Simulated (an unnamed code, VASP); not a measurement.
**SiO2 in VASP and in the unnamed code**

POSCAR

```
SiO2
1.0
    4.9496764100      0.0000000000      0.0000000000
    0.0000000000      4.9496764100      0.0000000000
    0.0000000000      0.0000000000      6.8759730900
Si O
4 8
Direct
    0.8020595700      0.8020595700      0.5000000000
    0.6979404300      0.3020595700      0.2500000000
    0.1979404300      0.1979404300      0.0000000000
    0.3020595700      0.6979404300      0.7500000000
    0.2616871100      0.3914946500      0.8189259800
    0.1085053500      0.7616871100      0.5689259800
    0.7383128900      0.6085053500      0.3189259800
    0.8914946500      0.2383128900      0.0689259800
    0.7616871100      0.1085053500      0.4310740200
    0.6085053500      0.7383128900      0.6810740200
    0.2383128900      0.8914946500      0.9310740200
    0.3914946500      0.2616871100      0.1810740200
```

File INCAR.step1:

```
ALGO = Normal ; EDIFF = 1E-4
ENCUT = 520 ; GGA = PE
ISMEAR = -1 ; KPAR = 4
LASPH = T ; LCHARG = F
LREAL = F ; LWAVE = T
NELM = 60 ; PREC = Accurate
SIGMA = 0.02
```

INCAR.step2

```
ALGO = Normal ; EDIFF = 1E-6
EDIFFG = -0.01 ; ENCUT = 520
IBRION = 2 ; ISIF = 2
ISMEAR = -1 ; ISTART = 1
KPAR = 4 ; LASPH = T
LCHARG = F ; LMIXTAU = T
LREAL = F ; LWAVE = F
METAGGA = R2SCAN ; NELM = 60
NSW = 50 ; PREC = Accurate
SIGMA = 0.02
```

The input KPOINTS:

```
k-points
0
Gamma
  6 6 4
```

Input for the unnamed code:

```yaml
crystal:
  lattice:
    - [4.94967641, 0.0, 0.0]
    - [0.0, 4.94967641, 0.0]
    - [0.0, 0.0, 6.87597309]
  atoms:
    - { symbol: Si, position: [0.80205957, 0.80205957, 0.5] }
    - { symbol: Si, position: [0.69794043, 0.30205957, 0.25] }
    - { symbol: Si, position: [0.19794043, 0.19794043, 0.0] }
    - { symbol: Si, position: [0.30205957, 0.69794043, 0.75] }
    - { symbol: O, position: [0.26168711, 0.39149465, 0.81892598] }
    - { symbol: O, position: [0.10850535, 0.76168711, 0.56892598] }
    - { symbol: O, position: [0.73831289, 0.60850535, 0.31892598] }
    - { symbol: O, position: [0.89149465, 0.23831289, 0.06892598] }
    - { symbol: O, position: [0.76168711, 0.10850535, 0.43107402] }
    - { symbol: O, position: [0.60850535, 0.73831289, 0.68107402] }
    - { symbol: O, position: [0.23831289, 0.89149465, 0.93107402] }
    - { symbol: O, position: [0.39149465, 0.26168711, 0.18107402] }
  symmetry: { tolerance: 0.0003 }
hamiltonian:
  xc: r2scan
  pseudopotentials: { kind: paw, paw: { folder: soft_1 } }
basis:
  ecutwfc: 500
magnetization:
  spin_polarized: false
scf:
  occupations: { method: fermi_dirac, width: 0.02 }
kpoints:
  mp_grid: { grid: [6, 6, 4], shift: [0, 0, 0] }
  band_path:
    path:
      - [0.0, 0.0, 0.0]
      - [0.0, 0.5, 0.0]
      - [0.5, 0.5, 0.0]
      - [0.0, 0.0, 0.0]
      - [0.0, 0.0, 0.5]
      - [0.0, 0.5, 0.5]
      - [0.5, 0.5, 0.5]
      - [0.0, 0.0, 0.5]
      - [0.0, 0.5, 0.0]
      - [0.0, 0.5, 0.5]
      - [0.5, 0.5, 0.0]
    npoints: 7
output:
  forces: true
  stress: true
  eigenvalues: true
  write_potential: true
  elf: true
  volumetric_format: npy
  dos: { e_range: [-12, 8], de: 0.05 }
relax:
  max_steps: 30
```

Alike in both runs: task relaxation of the atoms; functional r2SCAN; k mesh 6 × 6 × 4; occupations fermi-dirac, width 0.02 eV; no spin polarisation.

|  | VASP | unnamed code |
| --- | --- | --- |
| version | VASP 6.6.1 | unnamed code |
| potentials or method | VASP PAW PBE potentials, release 64 (Si, O) | PAW plane waves |
| plane-wave cutoff (eV) | 520 | 500 |
| valence electrons in the cell | 64 | 64 |

```csv
,VASP,unnamed code,unnamed code less VASP
"gap on the k mesh at the Fermi level, each at its own relaxed structure (eV)",6.39,6.39,+0.005
```

VASP's potentials were made for PBE, not for r2SCAN. The unnamed code's warnings: stress scf threshold loose.

Run times:

- unnamed code: 137 s of wall time on 4 threads of an Arm Neoverse N1, started by `dft run input.yaml --threads 4 --pin off --max-ram 10240MiB --backend cpu --events-out ev --progress --plain --runs-dir out`.

Each time is that of a single run on a host shared with other jobs, which can slow it. The unnamed code's time covers its whole relaxation, of 5 steps. The unnamed code was a development build. These times show the scale of the cost.
